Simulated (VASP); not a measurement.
# Ta5Si (F-43m) in VASP: single point with PBE

Aim: the single point of Ta5Si with PBE.

Program: VASP 6.6.1. These are calculated values, not measurements. Logs are shortened: lines on timing, memory, paths and dates and some standing lists are left out, and cuts for length are marked.

### 1 The cell of the first run

Symmetry: F-43m, No. 216, cubic system. Conventional cell: a = 9.065 Å, b = 9.065 Å, c = 9.065 Å, α = 90.00°, β = 90.00°, γ = 90.00°. Within 5.0 Å of Ta (site symmetry -43m) lie 12 Ta at 3.84 Å and 4 Si at 3.93 Å. Ta (site symmetry 3m) has 1 Si at 2.32 Å and 3 Ta at 2.62 Å within 3.1 Å. Si (site symmetry -43m) has 4 Ta at 2.32 Å within 3.1 Å.

The cell was generated, and may not be a known phase.

### 2 Single point, PBE

The input, INCAR:

```
  ALGO = Normal
  EDIFF = 1E-6
  ENCUT = 500
  GGA = PE
  GGA_COMPAT = False
  ISIF = 2
  ISMEAR = 0
  LASPH = True
  LCHARG = True
  LELF = True
  LREAL = False
  LVHAR = True
  LWAVE = False
  NBANDS = 38
  NELM = 120
  PREC = Accurate
  SIGMA = 0.2
```

The input, KPOINTS:

```
k-points
0
Gamma
  4 4 4
```

The input, POSCAR:

```
Ta5Si
1.0
    0.0000000000      4.5326356359      4.5326356359
    4.5326356359      0.0000000000      4.5326356359
    4.5326356359      4.5326356359      0.0000000000
Ta Si
5 1
Direct
    0.5000000000      0.5000000000      0.5000000000
    0.8979658424      0.8979658424      0.8979658424
    0.8979658424      0.8979658424      0.3061024727
    0.8979658424      0.3061024727      0.8979658424
    0.3061024727      0.8979658424      0.8979658424
    0.7500000000      0.7500000000      0.7500000000
```

Potentials or basis: VASP PAW PBE potentials, release 64 (Ta_pv, Si).

Started as:

```console
$ cat potpaw_PBE.64/Ta_pv/POTCAR potpaw_PBE.64/Si/POTCAR > POTCAR
$ mpirun -np 1 vasp_std > vasp.out
```

OUTCAR:

```text
EDIFF = 1E-6
   ENCUT = 500
   GGA = PE
   ISIF = 2
   ISMEAR = 0
   LASPH = True
   LREAL = False
   NELM = 120
   PREC = Accurate

 ion  position               nearest neighbor table
   1  0.500  0.500  0.500-
   2  0.898  0.898  0.898-   6 2.32   4 2.62   5 2.62   3 2.62
   3  0.898  0.898  0.306-   6 2.32   4 2.62   5 2.62   2 2.62
   4  0.898  0.306  0.898-   6 2.32   3 2.62   5 2.62   2 2.62
   5  0.306  0.898  0.898-   6 2.32   3 2.62   4 2.62   2 2.62
   6  0.750  0.750  0.750-   2 2.32   3 2.32   4 2.32   5 2.32

  LATTYP: Found a face centered cubic cell.
 ALAT       =     9.0652712718

  Lattice vectors:

 A1 = (   0.0000000000,   4.5326356359,   4.5326356359)
 A2 = (   4.5326356359,   0.0000000000,   4.5326356359)
 A3 = (   4.5326356359,   4.5326356359,   0.0000000000)

Analysis of symmetry for initial positions (statically):
=====================================================================
 Subroutine PRICEL returns:
 Original cell was already a primitive cell.

 Routine SETGRP: Setting up the symmetry group for a
 face centered cubic supercell.

 Subroutine GETGRP returns: Found 24 space group operations
 (whereof 24 operations were pure point group operations)
 out of a pool of 48 trial point group operations.

The static configuration has the point symmetry T_d .

Analysis of symmetry for dynamics (positions and initial velocities):
=====================================================================
 Subroutine PRICEL returns:
 Original cell was already a primitive cell.

 Routine SETGRP: Setting up the symmetry group for a
 face centered cubic supercell.

 Subroutine GETGRP returns: Found 24 space group operations
 (whereof 24 operations were pure point group operations)
 out of a pool of 48 trial point group operations.

The dynamic configuration has the point symmetry T_d .

 Subroutine INISYM returns: Found 24 space group operations
 (whereof 24 operations are pure point group operations),
 and found     1 'primitive' translations

----------------------------------------------------------------------------------------

                                     Primitive cell

  volume of cell :     186.2441

  direct lattice vectors                    reciprocal lattice vectors
     0.000000000  4.532635636  4.532635636    -0.110311095  0.110311095  0.110311095
     4.532635636  0.000000000  4.532635636     0.110311095 -0.110311095  0.110311095
     4.532635636  4.532635636  0.000000000     0.110311095  0.110311095 -0.110311095

  length of vectors
     6.410114790  6.410114790  6.410114790     0.191064421  0.191064421  0.191064421

  position of ions in fractional coordinates (direct lattice)
     0.500000000  0.500000000  0.500000000
     0.897965842  0.897965842  0.897965842
     0.897965842  0.897965842  0.306102473
     0.897965842  0.306102473  0.897965842
     0.306102473  0.897965842  0.897965842
     0.750000000  0.750000000  0.750000000

  ion indices of the primitive-cell ions
   primitive index   ion index
                 1           1
                 2           2
                 3           3
                 4           4
                 5           5
                 6           6

----------------------------------------------------------------------------------------

 KPOINTS: k-points

Automatic generation of k-mesh.
 Grid dimensions read from file:
 generate k-points for:    4    4    4

 Generating k-lattice:

  Cartesian coordinates                     Fractional coordinates (reciprocal lattice)
    -0.027577774  0.027577774  0.027577774     0.250000000  0.000000000  0.000000000
     0.027577774 -0.027577774  0.027577774     0.000000000  0.250000000  0.000000000
     0.027577774  0.027577774 -0.027577774     0.000000000  0.000000000  0.250000000

  Length of vectors
     0.047766105  0.047766105  0.047766105

  Shift w.r.t. Gamma in fractional coordinates (k-lattice)
     0.000000000  0.000000000  0.000000000

 Subroutine IBZKPT returns following result:
 ===========================================

 Found      8 irreducible k-points:

 Following reciprocal coordinates:
            Coordinates               Weight
  0.000000  0.000000  0.000000      1.000000
  0.250000  0.000000  0.000000      8.000000
  0.500000  0.000000  0.000000      4.000000
  0.250000  0.250000  0.000000      6.000000
  0.500000  0.250000  0.000000     24.000000
 -0.250000  0.250000  0.000000     12.000000
  0.500000  0.500000  0.000000      3.000000
 -0.250000  0.500000  0.250000      6.000000
   k-points           NKPTS =      8   k-points in BZ     NKDIM =      8   number of bands    NBANDS=     38
   number of dos      NEDOS =    301   number of ions     NIONS =      6
   total plane-waves  NPLWV = 110592
   dimension x,y,z NGX =    48 NGY =   48 NGZ =   48
   dimension x,y,z NGXF=    96 NGYF=   96 NGZF=   96
   ions per type =               5   1
   NGX,Y,Z   is equivalent  to a cutoff of  12.45, 12.45, 12.45 a.u.
   NGXF,Y,Z  is equivalent  to a cutoff of  24.90, 24.90, 24.90 a.u.
 SYSTEM =  unknown system
   PREC   = accura    normal or accurate (medium, high low for compatibility)
   ISTART =      0    job   : 0-new  1-cont  2-samecut
   ICHARG =      2    charge: 1-file 2-atom 10-const
   ISPIN  =      1    spin polarized calculation?
   LNONCOLLINEAR =      F non collinear calculations
   LSORBIT =      F    spin-orbit coupling
   LASPH  =      T    aspherical Exc in radial PAW
   ENCUT  =  500.0 eV  36.75 Ry    6.06 a.u.  11.69 11.69 11.69*2*pi/ulx,y,z
   NELM   =    120;   NELMIN=  2; NELMDL= -5     # of ELM steps
   EDIFF  = 0.1E-05   stopping-criterion for ELM
   LREAL  =      F    real-space projection
[... 7 lines left out ...]
   TEBEG  =    0.0;   TEEND  =   0.0 temperature during run
   PSTRESS=    0.0 pullay stress
   NELECT =      59.0000    total number of electrons
   NUPDOWN=      -1.0000    fix difference up-down
   EMIN   =  10.00;   EMAX   =-10.00  energy-range for DOS
   EFERMI =   0.00;   METHOD = LEGACY
   ISMEAR =     0;   SIGMA  =   0.20  broadening in eV -4-tet -1-fermi 0-gaus
   EFERMI_NEDOS =   21; number of points for ismear=-14 and -15
   IALGO  =     38    algorithm
   IMIX   =      4    mixing-type and parameters
     AMIX     =   0.40;   BMIX     =  1.00
     AMIX_MAG =   1.60;   BMIX_MAG =  1.00
  volume/ion in A,a.u.               =      31.04       209.47
  Fermi-wavevector in a.u.,A,eV,Ry     =   1.116001  2.108937 16.945497  1.245459
  Thomas-Fermi vector in A             =   2.252611
   LORBIT       =      0    0 simple, 1 ext, 2 COOP (PROOUT), +10 PAW based schemes
   GGA     = PE    functional components
   LHFCALC =     F    Hartree Fock is set to
   AEXX    =    0.0000 exact exchange contribution
   IVDW    =     0    specifies the selected vdW correction
   LEPSILON=     F    determine dielectric tensor
   LRPA    =     F    only Hartree local field effects (RPA)
 non-spin polarized calculation
 Gauss-broadening in eV      SIGMA  =   0.20
  energy-cutoff  :      500.00
  volume of cell :      186.24
 maximum number of plane-waves:      4766
 NGX is ok and might be reduce to    48

 number of electron      59.0000002 magnetization

 Free energy of the ion-electron system (eV)
  ---------------------------------------------------
  ext. energy  EPLUGINS =         0.00000000
  ---------------------------------------------------
  free energy    TOTEN  =       -49.11268886 eV

  energy without entropy =      -48.91924500  energy(sigma->0) =      -49.01596693

 E-fermi :   1.6323     XC(G=0):  -9.2026

 val. band max:        1.6025484167   @ k =   0.2500   0.0000   0.0000
 cond. band min:       1.7085906454   @ k =  -0.2500   0.2500   0.0000
 fundamental gap:      0.1060422286
 Fermi energy:         1.6322537132

 k-point     1 :       0.0000    0.0000    0.0000
  band No.  band energies     occupation
      1     -34.1635      2.00000
      2     -34.1635      2.00000
      3     -34.1635      2.00000
      4     -33.3332      2.00000
      5     -32.7047      2.00000
      6     -32.7047      2.00000
[... 30 lines left out ...]
     37       4.7636      0.00000
     38       4.7916      0.00000

 k-point     2 :       0.2500    0.0000    0.0000
  band No.  band energies     occupation
      1     -34.1635      2.00000
      2     -34.1635      2.00000
      3     -34.1635      2.00000
      4     -33.3185      2.00000
      5     -32.7023      2.00000
      6     -32.6995      2.00000
[... 30 lines left out ...]
     37       3.9065      0.00000
     38       4.5363      0.00000

 k-point     3 :       0.5000    0.0000    0.0000
  band No.  band energies     occupation
      1     -34.1635      2.00000
      2     -34.1635      2.00000
      3     -34.1634      2.00000
      4     -33.3034      2.00000
      5     -32.6996      2.00000
      6     -32.6944      2.00000
[... 30 lines left out ...]
     37       3.8666      0.00000
     38       4.0137      0.00000

 k-point     4 :       0.2500    0.2500    0.0000
  band No.  band energies     occupation
      1     -34.1635      2.00000
      2     -34.1635      2.00000
      3     -34.1635      2.00000
      4     -33.3134      2.00000
      5     -32.7066      2.00000
      6     -32.6952      2.00000
[... 30 lines left out ...]
     37       3.7564      0.00000
     38       4.1675      0.00000

 k-point     5 :       0.5000    0.2500    0.0000
  band No.  band energies     occupation
      1     -34.1635      2.00000
      2     -34.1635      2.00000
      3     -34.1634      2.00000
      4     -33.2981      2.00000
      5     -32.7038      2.00000
      6     -32.6905      2.00000
[... 30 lines left out ...]
     37       3.3404      0.00000
     38       3.9979      0.00000

 k-point     6 :      -0.2500    0.2500    0.0000
  band No.  band energies     occupation
      1     -34.1635      2.00000
      2     -34.1635      2.00000
      3     -34.1634      2.00000
      4     -33.3032      2.00000
      5     -32.7010      2.00000
      6     -32.6942      2.00000
[... 30 lines left out ...]
     37       3.4465      0.00000
     38       4.1886      0.00000

 k-point     7 :       0.5000    0.5000    0.0000
  band No.  band energies     occupation
      1     -34.1635      2.00000
      2     -34.1635      2.00000
      3     -34.1634      2.00000
      4     -33.2928      2.00000
      5     -32.7086      2.00000
      6     -32.6855      2.00000
[... 30 lines left out ...]
     37       2.9826      0.00000
     38       3.0339      0.00000

 k-point     8 :      -0.2500    0.5000    0.2500
  band No.  band energies     occupation
      1     -34.1635      2.00000
      2     -34.1635      2.00000
      3     -34.1634      2.00000
      4     -33.2928      2.00000
      5     -32.7026      2.00000
      6     -32.6918      2.00000
[... 30 lines left out ...]
     37       2.9409      0.00000
     38       4.2166      0.00000

------------------------ aborting loop because EDIFF is reached ----------------------------------------

  FORCE on cell =-STRESS in cart. coord.  units (eV):
  Direction    XX          YY          ZZ          XY          YZ          ZX
  --------------------------------------------------------------------------------------
  -------------------------------------------------------------------------------------
  Total       -0.3839917     -0.3839917     -0.3839917      0.0000000      0.0000000      0.0000000
  in kB       -3.3033151     -3.3033151     -3.3033151      0.0000000      0.0000000      0.0000000
  external PRESSURE =      -3.3033151 kB  Pullay stress =       0.0000000 kB

 VOLUME and BASIS-vectors are now :
 -----------------------------------------------------------------------------
  energy-cutoff  :      500.00
  volume of cell :      186.24
      direct lattice vectors                 reciprocal lattice vectors
     0.000000000  4.532635636  4.532635636    -0.110311095  0.110311095  0.110311095
     4.532635636  0.000000000  4.532635636     0.110311095 -0.110311095  0.110311095
     4.532635636  4.532635636  0.000000000     0.110311095  0.110311095 -0.110311095

 POSITION                                       TOTAL-FORCE (eV/Angst)
 -----------------------------------------------------------------------------------
      4.53264      4.53264      4.53264         0.000000      0.000000      0.000000
      8.14030      8.14030      8.14030        -0.058257     -0.058257     -0.058257
      5.45760      5.45760      8.14030         0.058257      0.058257     -0.058257
      5.45760      8.14030      5.45760         0.058257     -0.058257      0.058257
      8.14030      5.45760      5.45760        -0.058257      0.058257      0.058257
      6.79895      6.79895      6.79895         0.000000      0.000000     -0.000000
 -----------------------------------------------------------------------------------
    total drift:                               -0.000000     -0.000000     -0.000000

  FREE ENERGIE OF THE ION-ELECTRON SYSTEM (eV)
  ---------------------------------------------------
  free  energy   TOTEN  =       -49.1126888649 eV

  energy  without entropy=      -48.9192449984  energy(sigma->0) =      -49.01596693
```

Run time: 68 s. Hardware: 1 thread of Intel Xeon (Emerald Rapids), shared host; peak memory 0.33 GiB.

What came out:

```yaml
Free_energy: -49.1127 eV
Pressure: -0.3 GPa
Largest_force: 0.101 eV/Å
Band_gap_on_the_k_mesh: zero (an odd number of electrons rules out a gap without spin polarisation)
```

Forces in eV/Å, atoms in the order of the input:
```
Ta   0.000  0.000  0.000
Ta  -0.058 -0.058 -0.058
Ta   0.058  0.058 -0.058
Ta   0.058 -0.058  0.058
Ta  -0.058  0.058  0.058
Si   0.000  0.000  0.000
```

Levels at points of the mesh, in eV from the Fermi level:
```tsv
k point	band 26	band 27	band 28	band 29	band 30	band 31	band 32	band 33
(0.00, 0.00, 0.00)	-0.81	-0.29	-0.29	0.16	0.16	0.16	0.77	0.77
(0.50, 0.00, 0.00)	-0.79	-0.41	-0.41	-0.31	0.14	0.14	0.76	0.92
(0.50, 0.50, 0.00)	-0.73	-0.54	-0.47	-0.11	-0.11	0.35	0.35	0.69
```

Caveat: spin-orbit coupling is left out, which moves the levels of the heavy elements.

The gap in the log of VASP goes by the Fermi energy; the results here count the filled bands.